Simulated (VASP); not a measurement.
# Li (Fm-3m) in VASP: further runs

The runs below take Li through single point, relaxation of cell and atoms, with PBEsol.

Everything below comes from runs of VASP 6.6.1. Logs are shortened: lines on timing, memory, paths and dates and some standing lists are left out, and cuts for length are marked.

## 1. The cell of the first run

The structure is cubic, space group Fm-3m (No. 225). Conventional cell: a = 4.404 Å, b = 4.404 Å, c = 4.404 Å, α = 90.00°, β = 90.00°, γ = 90.00°. Within 4.1 Å of Li (site symmetry m-3m) lie 12 Li at 3.11 Å.

This isn't the form of Li at room conditions, which is bcc.

## 2. Single point, PBEsol

INCAR

```
SYSTEM = Li
  PREC = Accurate
  ENCUT = 750
  EDIFF = 1E-6
  ISMEAR = 0
  SIGMA = 0.1
  LREAL = .FALSE.
  LASPH = .TRUE.
  NELM = 120
  ALGO = Normal
  ISIF = 2
  LWAVE = .FALSE.
  LCHARG = .FALSE.
  GGA = PS
  NBANDS = 8
  GGA_COMPAT = .FALSE.
```

KPOINTS

```
regular mesh
0
G
  8 8 8
  0 0 0
```

POSCAR

```
Li
1.0
    0.0000000000      2.2020000000      2.2020000000
    2.2020000000      0.0000000000      2.2020000000
    2.2020000000      2.2020000000      0.0000000000
Li
1
Direct
    0.0000000000      0.0000000000      0.0000000000
```

Potentials or basis: VASP PAW PBE potentials, release 64 (Li_sv).

Started as:

```sh
cat potpaw_PBE.64/Li_sv/POTCAR > POTCAR
mpirun -np 1 vasp_std > vasp.out
```

OUTCAR:

```text
SYSTEM = Li
   PREC = Accurate
   ENCUT = 750
   EDIFF = 1E-6
   ISMEAR = 0
   LREAL = .FALSE.
   LASPH = .TRUE.
   NELM = 120
   ISIF = 2
   GGA = PS

 ion  position               nearest neighbor table
   1  0.000  0.000  0.000-

  LATTYP: Found a face centered cubic cell.
 ALAT       =     4.4040000000

  Lattice vectors:

 A1 = (   0.0000000000,   2.2020000000,   2.2020000000)
 A2 = (   2.2020000000,   0.0000000000,   2.2020000000)
 A3 = (   2.2020000000,   2.2020000000,   0.0000000000)

Analysis of symmetry for initial positions (statically):
=====================================================================
 Subroutine PRICEL returns:
 Original cell was already a primitive cell.

 Routine SETGRP: Setting up the symmetry group for a
 face centered cubic supercell.

 Subroutine GETGRP returns: Found 48 space group operations
 (whereof 48 operations were pure point group operations)
 out of a pool of 48 trial point group operations.

The static configuration has the point symmetry O_h .

Analysis of symmetry for dynamics (positions and initial velocities):
=====================================================================
 Subroutine PRICEL returns:
 Original cell was already a primitive cell.

 Routine SETGRP: Setting up the symmetry group for a
 face centered cubic supercell.

 Subroutine GETGRP returns: Found 48 space group operations
 (whereof 48 operations were pure point group operations)
 out of a pool of 48 trial point group operations.

The dynamic configuration has the point symmetry O_h .

 Subroutine INISYM returns: Found 48 space group operations
 (whereof 48 operations are pure point group operations),
 and found     1 'primitive' translations

----------------------------------------------------------------------------------------

                                     Primitive cell

  volume of cell :      21.3541

  direct lattice vectors                    reciprocal lattice vectors
     0.000000000  2.202000000  2.202000000    -0.227066303  0.227066303  0.227066303
     2.202000000  0.000000000  2.202000000     0.227066303 -0.227066303  0.227066303
     2.202000000  2.202000000  0.000000000     0.227066303  0.227066303 -0.227066303

  length of vectors
     3.114098264  3.114098264  3.114098264     0.393290374  0.393290374  0.393290374

  position of ions in fractional coordinates (direct lattice)
     0.000000000  0.000000000  0.000000000
[... 76 lines left out ...]
   EDIFF  = 0.1E-05   stopping-criterion for ELM
   LREAL  =      F    real-space projection
   EDIFFG = 0.1E-04   stopping-criterion for IOM
   NSW    =      0    number of steps for IOM
   IBRION =     -1    ionic relax: 0-MD 1-quasi-New 2-CG
   NFREE  =      0    steps in history (QN), initial steepest desc. (CG)
   ISIF   =      2    stress and relaxation
   ISYM   =      2    0-nonsym 1-usesym 2-fastsym
   POTIM  = 0.5000    time-step for ionic-motion
   TEBEG  =    0.0;   TEEND  =   0.0 temperature during run
   PSTRESS=    0.0 pullay stress
   NELECT =       3.0000    total number of electrons
   NUPDOWN=      -1.0000    fix difference up-down
   EMIN   =  10.00;   EMAX   =-10.00  energy-range for DOS
   EFERMI =   0.00;   METHOD = LEGACY
   ISMEAR =     0;   SIGMA  =   0.10  broadening in eV -4-tet -1-fermi 0-gaus
   EFERMI_NEDOS =   21; number of points for ismear=-14 and -15
   IALGO  =     38    algorithm
   IMIX   =      4    mixing-type and parameters
     AMIX     =   0.40;   BMIX     =  1.00
     AMIX_MAG =   1.60;   BMIX_MAG =  1.00
  volume/ion in A,a.u.               =      21.35       144.10
  Fermi-wavevector in a.u.,A,eV,Ry     =   0.851049  1.608250  9.854489  0.724285
  Thomas-Fermi vector in A             =   1.967122
   LORBIT       =      0    0 simple, 1 ext, 2 COOP (PROOUT), +10 PAW based schemes
   GGA     = PS    functional components
   LHFCALC =     F    Hartree Fock is set to
   AEXX    =    0.0000 exact exchange contribution
   IVDW    =     0    specifies the selected vdW correction
   LEPSILON=     F    determine dielectric tensor
   LRPA    =     F    only Hartree local field effects (RPA)
 non-spin polarized calculation
 Gauss-broadening in eV      SIGMA  =   0.10
  energy-cutoff  :      750.00
  volume of cell :       21.35
 maximum number of plane-waves:      1012
   NGX = 13   NGY = 13   NGZ = 13

 number of electron       2.9999998 magnetization

 Free energy of the ion-electron system (eV)
  ---------------------------------------------------
  ext. energy  EPLUGINS =         0.00000000
  ---------------------------------------------------
  free energy    TOTEN  =        -1.96282561 eV

  energy without entropy =       -1.96137405  energy(sigma->0) =       -1.96209983

 E-fermi :   0.3306     XC(G=0):  -6.8920

 val. band max:        0.2941587352   @ k =   0.3750   0.3750   0.0000
 cond. band min:       0.4893876020   @ k =   0.5000   0.0000   0.0000
 fundamental gap:      0.1952288668
 Fermi energy:         0.3305841326

 k-point     1 :       0.0000    0.0000    0.0000
  band No.  band energies     occupation
      1     -45.5061      2.00000
      2      -3.0121      2.00000
      3      14.3455      0.00000
      4      14.3455      0.00000
      5      14.3456      0.00000
      6      18.1045      0.00000
      7      18.1045      0.00000
      8      18.1045      0.00000
[... 243 lines left out ...]
 k-point    24 :      -0.3750    0.2500    0.1250
  band No.  band energies     occupation
      1     -45.4881      2.00000
      2       1.4358      0.00000
      3       3.5230      0.00000
      4       8.9527      0.00000
      5      10.2488      0.00000
      6      15.2093      0.00000
      7      18.9136      0.00000
      8      22.0812      0.00000

 [... further k-points ...]

------------------------ aborting loop because EDIFF is reached ----------------------------------------

  FORCE on cell =-STRESS in cart. coord.  units (eV):
  Direction    XX          YY          ZZ          XY          YZ          ZX
  --------------------------------------------------------------------------------------
  -------------------------------------------------------------------------------------
  Total       -0.0996102     -0.0996102     -0.0996102     -0.0000000      0.0000000      0.0000000
  in kB       -7.4736449     -7.4736449     -7.4736449     -0.0000000      0.0000000      0.0000000
  external PRESSURE =      -7.4736449 kB  Pullay stress =       0.0000000 kB

 VOLUME and BASIS-vectors are now :
 -----------------------------------------------------------------------------
  energy-cutoff  :      750.00
  volume of cell :       21.35
      direct lattice vectors                 reciprocal lattice vectors
     0.000000000  2.202000000  2.202000000    -0.227066303  0.227066303  0.227066303
     2.202000000  0.000000000  2.202000000     0.227066303 -0.227066303  0.227066303
     2.202000000  2.202000000  0.000000000     0.227066303  0.227066303 -0.227066303

 POSITION                                       TOTAL-FORCE (eV/Angst)
 -----------------------------------------------------------------------------------
      0.00000      0.00000      0.00000         0.000000      0.000000      0.000000
 -----------------------------------------------------------------------------------
    total drift:                               -0.000000     -0.000000     -0.000000

  FREE ENERGIE OF THE ION-ELECTRON SYSTEM (eV)
  ---------------------------------------------------
  free  energy   TOTEN  =        -1.9628256066 eV

  energy  without entropy=       -1.9613740488  energy(sigma->0) =       -1.96209983
```

OSZICAR:

```text
N       E                     dE             d eps       ncg     rms          rms(c)
DAV:   1     0.191535804153E+00    0.19154E+00   -0.86205E+02   464   0.318E+02
DAV:   2    -0.189118038601E+01   -0.20827E+01   -0.19993E+01   672   0.376E+01
DAV:   3    -0.196464163359E+01   -0.73461E-01   -0.73461E-01   552   0.515E+00
DAV:   4    -0.196540619611E+01   -0.76456E-03   -0.76456E-03   688   0.504E-01
DAV:   5    -0.196541474980E+01   -0.85537E-05   -0.85537E-05   592   0.380E-02    0.401E-01
DAV:   6    -0.196374936063E+01    0.16654E-02   -0.59860E-04   680   0.114E-01    0.225E-01
DAV:   7    -0.196281012447E+01    0.93924E-03   -0.13137E-03   624   0.173E-01    0.269E-02
DAV:   8    -0.196282631393E+01   -0.16189E-04   -0.16221E-04   552   0.721E-02    0.357E-03
DAV:   9    -0.196282560663E+01    0.70730E-06   -0.17403E-06   680   0.941E-03
   1 F= -.19628256E+01 E0= -.19620998E+01  d E =-.145156E-02
```

stdout:

```text
POSCAR found type information on POSCAR Li
 POSCAR found :  1 types and       1 ions
 scaLAPACK will be used
 -----------------------------------------------------------------------------
|                                                                             |
|                                                                             |
|     You enforced a specific xc type in the INCAR file but a different       |
|     I HOPE YOU KNOW WHAT YOU ARE DOING!                                     |
|                                                                             |
 -----------------------------------------------------------------------------

 LDA part: xc-table for (Slater+PW92), standard interpolation
 POSCAR, INCAR and KPOINTS ok, starting setup
 FFT: planning ... GRIDC
 FFT: planning ... GRID_SOFT
 FFT: planning ... GRID
 WAVECAR not read
 entering main loop
```

Run time: 6.4 s. Hardware: 1 thread of Intel Xeon 8481C, shared host; peak memory 0.14 GiB.

Results:

```
Free energy            : -1.9628 eV
Pressure               : -0.7 GPa
Band gap on the k mesh : zero (an odd number of electrons rules out a gap without spin polarisation)
```

Caveat: the PAW data sets were made with another functional, which shifts forces and pressure a little.

(Continued in part 2 of 2.)

The gap in the log of VASP goes by the Fermi energy; the results here count the filled bands.